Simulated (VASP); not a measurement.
Crystal: KCd2P2.

```
K Cd P
1.0
     0.00000    3.57080    5.52179
     3.08332    0.00000    5.52179
     3.08332    3.57080    0.00000
K Cd P
1 2 2
Cartesian
  0.0000 0.0000 0.0000
  3.0833 3.5708 4.0982
  3.0833 3.5708 6.9454
  4.6250 5.3562 8.2827
  1.5417 1.7854 2.7609
```

The cell was generated, and may not be a known phase.

```yaml
Program: VASP 6.6.1
Task: relaxation of cell and atoms
Functional: PBE
Potentials_or_basis: VASP PAW PBE potentials, release 64 (K_sv, Cd, P)
Cutoff: 500 eV
k_mesh: 10 × 10 × 10
Occupations: gaussian, width 0.1 eV
Spin: no spin polarisation
```

At the start: pressure 0.7 GPa; volume 24.32 Å³/atom.

Q: Where does the relaxation end?

A: Over 13 steps the energy falls by 10.7 meV/atom and the volume is 24.90 Å³/atom (+2.4 %); space group Fmmm (No. 69, to 0.1 Å) before and after.

Step by step:
```
step  energy change (eV)  largest force (eV/Å)  pressure (GPa)  volume (Å³)
   1              0.0000                0.1144            0.68       121.59
   2             -0.0101                0.1612            0.01       123.40
   3             -0.0123                0.1980           -0.49       124.89
   4             -0.0211                0.1746           -0.44       124.84
   5             -0.0408                0.1348           -0.25       124.62
   6             -0.0444                0.0434            0.10       123.88
   7             -0.0507                0.1191           -0.09       124.32
   8             -0.0513                0.0981           -0.02       124.18
   9             -0.0514                0.1042           -0.04       124.22
  10             -0.0533                0.0168            0.21       123.95
  11             -0.0534                0.0056            0.16       124.00
  12             -0.0535                0.0014           -0.12       124.93
  13             -0.0536                0.0030            0.00       124.52
```

Final structure:
```
K Cd P
1.0
     0.00000    3.64799    5.22967
     3.26345    0.00000    5.22967
     3.26345    3.64799    0.00000
K Cd P
1 2 2
Cartesian
  0.0000 0.0000 0.0000
  3.2635 3.6480 3.7606
  3.2634 3.6480 6.6988
  4.8952 5.4720 7.8445
  1.6317 1.8240 2.6148
```

Run time: the PBE cell relaxation behind this (5 atoms in its input) took 38 min (wall time) on one MPI rank of AMD EPYC 9R45 (Zen 5). The command was `mpirun -np 1 vasp_std > vasp.out`. The host was shared with other jobs.
